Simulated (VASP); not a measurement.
CuI: single point with PBE

Crystal: CuI.

```
Cu I
1.0
     0.00000    3.03876    3.03876
     3.03876    0.00000    3.03876
     3.03876    3.03876    0.00000
Cu I
1 1
Direct
  0.00000 0.00000 0.00000
  0.25000 0.25000 0.25000
```

```
Program                : VASP 6.6.1
Task                   : single point
Functional             : PBE
Potentials or basis    : VASP PAW PBE potentials, release 64 (Cu, I)
Cutoff                 : 600 eV
k mesh                 : 8 × 8 × 8
Occupations            : gaussian, width 0.02 eV
Spin                   : no spin polarisation
Dipole correction      : no
Further INCAR settings : ALGO = Normal; EDIFF = 1e-06; NBANDS = 16
```

- Pressure: 0.0 GPa
- Band gap on the k mesh: 1.12 eV

Levels at points of the mesh, in eV from the valence-band top:
| k point | band 7 | band 8 | band 9 | band 10 | band 11 | band 12 |
| --- | --- | --- | --- | --- | --- | --- |
| (0.00, 0.00, 0.00) | 0.00 | 0.00 | 0.00 | 1.12 | 4.88 | 4.88 |
| (0.50, 0.00, 0.00) | -1.75 | -0.70 | -0.70 | 2.15 | 5.41 | 5.41 |
| (0.50, 0.50, 0.00) | -1.74 | -1.47 | -1.47 | 2.73 | 2.91 | 9.14 |

It took 29 s on 1 thread of Intel Xeon 8481C, with other jobs on the host, peak memory 0.22 GiB.

Caveat: spin-orbit coupling is left out, which moves the levels of the heavy elements.
